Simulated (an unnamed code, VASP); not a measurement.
Two plane-wave programs on K

The input INCAR:

```
SYSTEM = K
ALGO = Fast ; EDIFF = 1E-6
ENCUT = 520 ; GGA = PE
ISIF = 2 ; ISMEAR = 0
LASPH = .True. ; LCHARG = .True.
LELF = .True. ; LREAL = .False.
LVHAR = .True. ; LWAVE = .False.
NBANDS = 10 ; NELM = 80
PREC = Accurate ; SIGMA = 0.1
```

File KPOINTS:

```
k-points
0
Gamma
  4 4 8
  0 0 0
```

Contents of POSCAR:

```
K
1.0
    9.7955623045      0.0598728572      0.0000000000
    0.0598728572      9.8239867922      0.0000000000
    0.0000000000      0.0000000000      4.2736978077
K
1
Direct
    0.0000000000      0.0000000000      0.0000000000
```

Input for the unnamed code:

```yaml
crystal:
  lattice:
    - [9.7955623045, 0.0598728572, 0.0]
    - [0.0598728572, 9.8239867922, 0.0]
    - [0.0, 0.0, 4.2736978077]
  atoms:
    - { symbol: K, position: [0.0, 0.0, 0.0] }
basis:
  ecutwfc: 420
kpoints:
  mp_grid: { grid: [4, 4, 8] }
hamiltonian:
  xc: pbe
scf:
  occupations: { method: gaussian, width: 0.1 }
output:
  forces: true
  stress: true
  eigenvalues: true
  populations: true
```

Alike in both runs: task single point; functional PBE; k mesh 4 × 4 × 8; occupations gaussian, width 0.1 eV; no spin polarisation.

|  | VASP | unnamed code |
| --- | --- | --- |
| version | VASP 6.6.1 | unnamed code |
| potentials or method | VASP PAW PBE potentials, release 64 (K_sv), cutoff 520 eV | scalar-relativistic, plane waves, PAW |
| valence electrons in the cell | 9 | 9 |

```tsv
	VASP	unnamed code	unnamed code less VASP
gap on the k mesh at the Fermi level (eV)	none	none	-
pressure (GPa)	0.0	0.0	0.00
```

A gap of «none» marks a metal or a gap that the smearing closes.

Cost of the runs:

|  | unnamed code | VASP |
| --- | --- | --- |
| wall time | 26 s | not given |
| run on | 1 thread | 1 core |
| processor | not recorded | AMD EPYC 7R43 (Zen 3) |
| launch command | `dft run input.yaml --threads 1 --pin off --max-ram 1331MiB --backend cpu --events-out ev --progress --plain --runs-dir out` | `mpirun -np 1 vasp_std > vasp.out` |

Each run was timed once on a host shared with other jobs, which can slow it. A run may also have computed things that aren't shown. The unnamed code was a development build.
